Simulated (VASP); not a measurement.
# RuS (Pm-3m) in VASP: single point with PBE+U

Aim: the single point of RuS with PBE+U.

Everything below comes from runs of VASP 6.6.1. Logs are shortened: lines on timing, memory, paths and dates and some standing lists are left out, and cuts for length are marked.

### Step 1. The cell of the first run

It takes space group Pm-3m (No. 221, cubic). Conventional cell: a = 3.032 Å, b = 3.032 Å, c = 3.032 Å, α = 90.00°, β = 90.00°, γ = 90.00°. Within 3.5 Å of Ru (site symmetry m-3m) lie 8 S at 2.63 Å and 6 Ru at 3.03 Å. Within 3.5 Å of S (site symmetry m-3m) lie 8 Ru at 2.63 Å and 6 S at 3.03 Å.

### Step 2. Single point, PBE+U, collinear spin, ferromagnetic start

INCAR

```
PREC     = Accurate       # precision mode
ENCUT    = 520            # plane-wave cutoff, eV
EDIFF    = 1E-6           # SCF threshold, eV
ISMEAR   = 0              # smearing method
SIGMA    = 0.05           # smearing width, eV
LREAL    = False          # projectors in reciprocal space
LASPH    = True           # aspherical terms in the spheres
NELM     = 300            # most SCF steps
ALGO     = All            # electronic algorithm
ISIF     = 2              # what is computed and relaxed
LWAVE    = False          # write WAVECAR
LCHARG   = False          # write CHGCAR
ISPIN    = 2              # spin polarisation
MAGMOM   = 1 0            # initial moments
LORBIT   = 11             # projections on sites
LMAXMIX  = 4              # l up to which the mixer works
LDAU     = True           # DFT+U
LDAUTYPE = 2            
LDAUL    = 2 -1           # shell
LDAUU    = 5 0            # U, eV
LDAUJ    = 0 0          
LDAUPRINT= 1            
GGA      = PE             # functional
NBANDS   = 21             # bands
GGA_COMPAT= False        
ISEARCH  = 1            
KPAR     = 4
```

KPOINTS

```
regular mesh
0
Gamma
  6 6 6
```

POSCAR

```
RuS
1.0
    3.0319028300      0.0000000000      0.0000000000
    0.0000000000      3.0319028300      0.0000000000
    0.0000000000      0.0000000000      3.0319028300
Ru S
1 1
Direct
    0.0000000000      0.0000000000      0.0000000000
    0.5000000000      0.5000000000      0.5000000000
```

Potentials or basis: VASP PAW PBE potentials, release 64 (Ru_pv, S).

Launch:

```sh
> cat potpaw_PBE.64/Ru_pv/POTCAR potpaw_PBE.64/S/POTCAR > POTCAR
> mpirun -np 4 vasp_std > vasp.out
```

OUTCAR:

```text
PREC = Accurate
   ENCUT = 520
   EDIFF = 1E-6
   ISMEAR = 0
   LREAL = False
   LASPH = True
   NELM = 300
   ISIF = 2
   ISPIN = 2
   LORBIT = 11
   GGA = PE

 ion  position               nearest neighbor table
   1  0.000  0.000  0.000-   2 2.63   2 2.63   2 2.63   2 2.63   2 2.63   2 2.63   2 2.63   2 2.63

   2  0.500  0.500  0.500-   1 2.63   1 2.63   1 2.63   1 2.63   1 2.63   1 2.63   1 2.63   1 2.63

  LATTYP: Found a simple cubic cell.
 ALAT       =     3.0319028300

  Lattice vectors:

 A1 = (   3.0319028300,   0.0000000000,   0.0000000000)
 A2 = (   0.0000000000,   3.0319028300,   0.0000000000)
 A3 = (   0.0000000000,   0.0000000000,   3.0319028300)

Analysis of symmetry for initial positions (statically):
=====================================================================
 Subroutine PRICEL returns:
 Original cell was already a primitive cell.

 Routine SETGRP: Setting up the symmetry group for a
 simple cubic supercell.

 Subroutine GETGRP returns: Found 48 space group operations
 (whereof 48 operations were pure point group operations)
 out of a pool of 48 trial point group operations.

The static configuration has the point symmetry O_h .

Analysis of symmetry for dynamics (positions and initial velocities):
=====================================================================
 Subroutine PRICEL returns:
 Original cell was already a primitive cell.

 Routine SETGRP: Setting up the symmetry group for a
 simple cubic supercell.

 Subroutine GETGRP returns: Found 48 space group operations
 (whereof 48 operations were pure point group operations)
 out of a pool of 48 trial point group operations.

The dynamic configuration has the point symmetry O_h .

Analysis of structural, dynamic, and magnetic symmetry:
=====================================================================
 Subroutine PRICEL returns:
 Original cell was already a primitive cell.

 Routine SETGRP: Setting up the symmetry group for a
 simple cubic supercell.

 Subroutine GETGRP returns: Found 48 space group operations
 (whereof 48 operations were pure point group operations)
 out of a pool of 48 trial point group operations.

The overall configuration has the point symmetry O_h .

 Subroutine INISYM returns: Found 48 space group operations
 (whereof 48 operations are pure point group operations),
 and found     1 'primitive' translations

----------------------------------------------------------------------------------------

                                     Primitive cell

  volume of cell :      27.8706

  direct lattice vectors                    reciprocal lattice vectors
     3.031902830  0.000000000  0.000000000     0.329825874  0.000000000  0.000000000
     0.000000000  3.031902830  0.000000000     0.000000000  0.329825874  0.000000000
     0.000000000  0.000000000  3.031902830     0.000000000  0.000000000  0.329825874

  length of vectors
     3.031902830  3.031902830  3.031902830     0.329825874  0.329825874  0.329825874

  position of ions in fractional coordinates (direct lattice)
     0.000000000  0.000000000  0.000000000
     0.500000000  0.500000000  0.500000000

  ion indices of the primitive-cell ions
   primitive index   ion index
                 1           1
                 2           2

----------------------------------------------------------------------------------------

 KPOINTS: regular mesh

Automatic generation of k-mesh.
 Grid dimensions read from file:
 generate k-points for:    6    6    6

 Generating k-lattice:

  Cartesian coordinates                     Fractional coordinates (reciprocal lattice)
     0.054970979  0.000000000  0.000000000     0.166666667  0.000000000  0.000000000
     0.000000000  0.054970979  0.000000000     0.000000000  0.166666667  0.000000000
[... 66 lines left out ...]
   EMIN   =  10.00;   EMAX   =-10.00  energy-range for DOS
   EFERMI =   0.00;   METHOD = LEGACY
   ISMEAR =     0;   SIGMA  =   0.05  broadening in eV -4-tet -1-fermi 0-gaus
   EFERMI_NEDOS =   21; number of points for ismear=-14 and -15
   IALGO  =     58    algorithm
   IMIX   =      4    mixing-type and parameters
     AMIX     =   0.40;   BMIX     =  1.00
     AMIX_MAG =   1.60;   BMIX_MAG =  1.00
  volume/ion in A,a.u.               =      13.94        94.04
  Fermi-wavevector in a.u.,A,eV,Ry     =   1.465670  2.769715 29.227882  2.148189
  Thomas-Fermi vector in A             =   2.581499
   LORBIT       =     11    0 simple, 1 ext, 2 COOP (PROOUT), +10 PAW based schemes
 LDA+U is selected, type is set to LDAUTYPE =  2
   angular momentum for each species LDAUL =     2   -1
   U (eV)           for each species LDAUU =   5.0  0.0
   J (eV)           for each species LDAUJ =   0.0  0.0
   GGA     = PE    functional components
   LHFCALC =     F    Hartree Fock is set to
   AEXX    =    0.0000 exact exchange contribution
   IVDW    =     0    specifies the selected vdW correction
   LEPSILON=     F    determine dielectric tensor
   LRPA    =     F    only Hartree local field effects (RPA)
 spin polarized calculation
 Gauss-broadening in eV      SIGMA  =   0.05
  energy-cutoff  :      520.00
  volume of cell :       27.87
 maximum number of plane-waves:       768
 NGX is ok and might be reduce to    24

atom =   1  type =  1  l = 2

 onsite density matrix

spin component  1

  0.7896 -0.0000 -0.0000 -0.0000  0.0000
 -0.0000  0.7896 -0.0000 -0.0000 -0.0000
 -0.0000 -0.0000  0.8628 -0.0000 -0.0000
 -0.0000 -0.0000 -0.0000  0.7896  0.0000
  0.0000 -0.0000 -0.0000  0.0000  0.8628

spin component  2

  0.1375 -0.0000 -0.0000  0.0000 -0.0000
 -0.0000  0.1375 -0.0000  0.0000 -0.0000
 -0.0000 -0.0000  0.8195 -0.0000 -0.0000
  0.0000  0.0000 -0.0000  0.1375  0.0000
 -0.0000 -0.0000 -0.0000  0.0000  0.8195

 occupancies and eigenvectors

  o =  0.1375  v =  0.0000  0.0000  0.0000  0.0000  0.0000 -0.0022 -1.0000 -0.0000  0.0022 -0.0000      0.0000  0.0000  0.0000  0.0000  0.0000  0.0000  0.0000  0.0000  0.0000  0.0000
  o =  0.1375  v =  0.0000  0.0000  0.0000  0.0000  0.0000  0.9999 -0.0022  0.0000 -0.0153  0.0000      0.0000  0.0000  0.0000  0.0000  0.0000  0.0000  0.0000  0.0000  0.0000  0.0000
  o =  0.1375  v =  0.0000  0.0000  0.0000  0.0000  0.0000 -0.0153 -0.0022  0.0000 -0.9999  0.0000      0.0000  0.0000  0.0000  0.0000  0.0000  0.0000  0.0000  0.0000  0.0000  0.0000
  o =  0.7896  v =  0.0000  0.9962  0.0000  0.0876  0.0000  0.0000  0.0000  0.0000  0.0000  0.0000      0.0000  0.0000  0.0000  0.0000  0.0000  0.0000  0.0000  0.0000  0.0000  0.0000
  o =  0.7896  v =  0.0000 -0.0876  0.0000  0.9962 -0.0000  0.0000  0.0000  0.0000  0.0000  0.0000      0.0000  0.0000  0.0000  0.0000  0.0000  0.0000  0.0000  0.0000  0.0000  0.0000
  o =  0.7896  v =  1.0000  0.0000  0.0000  0.0000  0.0000  0.0000  0.0000  0.0000  0.0000  0.0000      0.0000  0.0000  0.0000  0.0000  0.0000  0.0000  0.0000  0.0000  0.0000  0.0000
  o =  0.8195  v =  0.0000  0.0000  0.0000  0.0000  0.0000 -0.0000  0.0000  0.9956 -0.0000  0.0933      0.0000  0.0000  0.0000  0.0000  0.0000  0.0000  0.0000  0.0000  0.0000  0.0000
  o =  0.8195  v =  0.0000  0.0000  0.0000  0.0000  0.0000  0.0000 -0.0000 -0.0933  0.0000  0.9956      0.0000  0.0000  0.0000  0.0000  0.0000  0.0000  0.0000  0.0000  0.0000  0.0000
  o =  0.8628  v =  0.0000  0.0000 -0.9992  0.0000 -0.0389  0.0000  0.0000  0.0000  0.0000  0.0000      0.0000  0.0000  0.0000  0.0000  0.0000  0.0000  0.0000  0.0000  0.0000  0.0000
  o =  0.8628  v =  0.0000 -0.0000 -0.0389  0.0000  0.9992  0.0000  0.0000  0.0000  0.0000  0.0000      0.0000  0.0000  0.0000  0.0000  0.0000  0.0000  0.0000  0.0000  0.0000  0.0000

 number of electron      20.0000002 magnetization       1.9999999

 Free energy of the ion-electron system (eV)
  ---------------------------------------------------
  ext. energy  EPLUGINS =         0.00000000
  ---------------------------------------------------
  free energy    TOTEN  =        -7.60467578 eV

  energy without entropy =       -7.60433784  energy(sigma->0) =       -7.60450681

 E-fermi :  11.6234     XC(G=0): -12.7521

 val. band max:       11.5266651498   @ k =   0.1667   0.1667   0.0000
 cond. band min:      11.6732617943   @ k =   0.5000   0.3333   0.0000
 fundamental gap:      0.1465966445
 Fermi energy:        11.6234372854

 spin component 1

 k-point     1 :       0.0000    0.0000    0.0000
  band No.  band energies     occupation
      1     -31.7544      1.00000
      2     -31.7544      1.00000
      3     -31.7544      1.00000
      4      -4.7745      1.00000
      5       5.6611      1.00000
      6       5.6611      1.00000
[... 469 lines left out ...]
     20      34.4218      0.00000
     21      34.4228      0.00000
 Fermi energy:        11.6234372854

 spin component 2

 k-point     1 :       0.0000    0.0000    0.0000
  band No.  band energies     occupation
      1     -30.1485      1.00000
      2     -30.1484      1.00000
      3     -30.1481      1.00000
      4      -4.8313      1.00000
      5       6.5338      1.00000
      6       6.5342      1.00000
[... 469 lines left out ...]
     20      34.9860      0.00000
     21      34.9882      0.00000

------------------------ aborting loop because EDIFF is reached ----------------------------------------

  FORCE on cell =-STRESS in cart. coord.  units (eV):
  Direction    XX          YY          ZZ          XY          YZ          ZX
  --------------------------------------------------------------------------------------
  -------------------------------------------------------------------------------------
  Total        3.5062741      3.5062741      3.5062741     -0.0000000     -0.0000000     -0.0000000
  in kB      201.5629057    201.5629057    201.5629057     -0.0000000     -0.0000000     -0.0000000
  external PRESSURE =     201.5629057 kB  Pullay stress =       0.0000000 kB

 VOLUME and BASIS-vectors are now :
 -----------------------------------------------------------------------------
  energy-cutoff  :      520.00
  volume of cell :       27.87
      direct lattice vectors                 reciprocal lattice vectors
     3.031902830  0.000000000  0.000000000     0.329825874  0.000000000  0.000000000
     0.000000000  3.031902830  0.000000000     0.000000000  0.329825874  0.000000000
     0.000000000  0.000000000  3.031902830     0.000000000  0.000000000  0.329825874

 POSITION                                       TOTAL-FORCE (eV/Angst)
 -----------------------------------------------------------------------------------
      0.00000      0.00000      0.00000         0.000000      0.000000      0.000000
      1.51595      1.51595      1.51595         0.000000      0.000000      0.000000
 -----------------------------------------------------------------------------------
    total drift:                                0.000000      0.000000      0.000000

  FREE ENERGIE OF THE ION-ELECTRON SYSTEM (eV)
  ---------------------------------------------------
  free  energy   TOTEN  =        -7.6046757793 eV

  energy  without entropy=       -7.6043379050  energy(sigma->0) =       -7.60450684

 total charge

# of ion       s       p       d       tot
------------------------------------------
    1        0.234   6.177   6.098  12.510
    2        1.373   2.315   0.000   3.688
--------------------------------------------------
tot          1.608   8.492   6.098  16.198

 magnetization (x)

# of ion       s       p       d       tot
------------------------------------------
    1        0.024   0.030   2.034   2.088
    2        0.037  -0.195   0.000  -0.158
--------------------------------------------------
tot          0.061  -0.165   2.034   1.930
```

Wall time 45 s (4 MPI ranks of Intel Xeon Platinum 8259CL at 2.50GHz (Skylake/Cascade Lake), shared host); peak memory 0.16 GiB.

What came out:

```
Free energy                                           : -7.6047 eV
Pressure                                              : 20.2 GPa
Band gap on the k mesh                                : zero (filled and empty bands overlap)
Net moment                                            : 2.00 μB per cell
Site moments                                          : Ru +2.09; S -0.16 μB
Valence electrons inside the program's atomic spheres : Ru 12.51; S 3.69
```

Eigenvalues of the final occupation matrices:
| site | spin | trace | eigenvalues |
| --- | --- | --- | --- |
| site 1 d | 1 | 4.09 | 0.79 0.79 0.79 0.86 0.86 |
| site 1 d | 2 | 2.05 | 0.14 0.14 0.14 0.82 0.82 |

Caveat: the cell stands under pressure.

The gap in the log of VASP goes by the Fermi energy; the results here count the filled bands.